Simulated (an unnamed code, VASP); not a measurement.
Se in VASP and in the unnamed code

File INCAR:

```
PREC = Accurate ; ENCUT = 600
EDIFF = 1E-6 ; ISMEAR = 0
SIGMA = 0.02 ; LREAL = F
LASPH = T ; NELM = 80
ALGO = Normal ; ISIF = 3
LWAVE = F ; LCHARG = F
GGA = PS ; IBRION = 2
NSW = 100 ; EDIFFG = -0.005
```

File KPOINTS:

```
Automatic mesh
0
Gamma
  12 12 8
```

POSCAR

```
Se
1.0
    4.0556755151      0.0000000000      0.0000000000
   -2.0278377576      3.5123180256      0.0000000000
    0.0000000000      0.0000000000      5.1078985603
Se
3
Direct
    0.2471211097      0.0000000000      0.1666666667
    0.0000000000      0.2471211097      0.8333333333
    0.7528788903      0.7528788903      0.5000000000
```

Input for the unnamed code:

```yaml
crystal:
  lattice:
    - [4.0556754649, 0.0, 0.0]
    - [-2.0278377325, 3.5123179821, 0.0]
    - [0.0, 0.0, 5.1078985862]
  atoms:
    - { symbol: Se, position: [0.2471211144, 0.0, 0.1666666667] }
    - { symbol: Se, position: [0.0, 0.2471211144, 0.8333333333] }
    - { symbol: Se, position: [0.7528788856, 0.7528788856, 0.5] }
basis:
  ecutwfc: 420
kpoints:
  mp_grid: { grid: [12, 12, 8] }
hamiltonian:
  xc: pbesol
scf:
  occupations: { method: gaussian, width: 0.02 }
output:
  forces: true
  stress: true
  eigenvalues: true
relax:
  adjacent_minimum: "off"
  f_tol: 0.005
  max_steps: 80
  cell: { stress_tol: 0.05 }
```

Alike in both runs: task relaxation of cell and atoms; functional PBEsol; k mesh 12 × 12 × 8; occupations gaussian, width 0.02 eV; no spin polarisation.

|  | VASP | unnamed code |
| --- | --- | --- |
| version | VASP 6.6.1 | unnamed code |
| potentials or method | VASP PAW PBE potentials, release 64 (Se) | scalar-relativistic, plane waves, PAW |
| plane-wave cutoff (eV) | 600 | 420 |
| valence electrons in the cell | 18 | 48 |

The unnamed code gave:

| Property | Result |
| --- | --- |
| gap on the k mesh at the Fermi level, each at its own relaxed structure (eV) | 0.45 |
| relaxed volume (Å³/atom) | 24.11 |
| relaxed length of the cell vector where the two differ most in proportion (Å) | 5.121 |

Problem. Which values does VASP return?

Solution. gap on the k mesh at the Fermi level, each at its own relaxed structure (eV): 0.43; relaxed volume (Å³/atom): 24.11; relaxed length of the cell vector where the two differ most in proportion (Å): 5.126.

VASP's potentials were made for PBE, not for PBEsol. VASP's potentials hold 18 valence electrons a cell and the unnamed code's 48, so a difference there can come from the potentials and not from the codes.

Time and hardware:

- unnamed code: 138 s of wall time on 1 thread of an Intel Xeon Platinum 8259CL (Skylake/Cascade Lake), started by `dft run input.yaml --threads 1 --pin off --max-ram 2560MiB --backend cpu --events-out ev --progress --plain --runs-dir out`.

Each run was timed once on a host shared with other jobs, which can slow it. The unnamed code's time covers its whole relaxation, of 6 steps. The unnamed code was a development build. These times show the scale of the cost.
